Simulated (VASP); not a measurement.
Set up this calculation in VASP 6.6.1, as the native input.

- Task: single point
- Functional: PBE
- Dispersion: D3(BJ)
- Potentials or basis: VASP PAW PBE potentials, release 64 (Pt, S)
- Cutoff: 400 eV
- k mesh: 9 × 9 × 1
- Occupations: gaussian, width 0.02 eV
- Spin: no spin polarisation
- Dipole correction: yes
- Further INCAR settings: ALGO = Normal; EDIFF = 1e-06; NBANDS = 18; NELMDL = -8

The structure of PtS2 lies in POSCAR:

```
PtS2
1.0
    3.4000000000      0.0000000000      0.0000000000
   -1.7000000000      2.9444863729      0.0000000000
    0.0000000000      0.0000000000     32.0000000000
Pt S
1 2
Direct
    0.0000000000      0.0000000000      0.5000000000
    0.3333333333      0.6666666667      0.5418437500
    0.6666666667      0.3333333333      0.4581562500
```

One way to write it, as run:

INCAR

```
SYSTEM = PtS2
  ALGO = Normal
  DIPOL = 0.5 0.5 0.500
  EDIFF = 1E-6
  ENCUT = 400
  GGA = PE
  GGA_COMPAT = .False.
  IDIPOL = 3
  ISIF = 2
  ISMEAR = 0
  IVDW = 12
  LASPH = .True.
  LCHARG = .False.
  LDIPOL = .True.
  LREAL = .False.
  LWAVE = .False.
  NBANDS = 18
  NELM = 120
  NELMDL = -8
  PREC = Accurate
  SIGMA = 0.02
```

KPOINTS

```
k-points
0
Gamma
  9 9 1
  0 0 0
```

Potentials or basis: VASP PAW PBE potentials, release 64 (Pt, S).

The run is started by

```sh
$ cat potpaw_PBE.64/Pt/POTCAR potpaw_PBE.64/S/POTCAR > POTCAR
$ mpirun -np 1 vasp_std > vasp.out
```

Results of the run:

```yaml
Largest_force: 0.231 eV/Å
Band_gap_on_the_k_mesh: 1.62 eV (least direct gap 1.82 eV)
Dispersion_energy_per_atom: -0.295 eV
```

Caveat: spin-orbit coupling is left out, which moves the levels of the heavy elements.

Run time: 110 s on 1 thread of Intel(R) Xeon(R) Processor (Emerald Rapids) (shared host), peak memory 0.35 GiB.
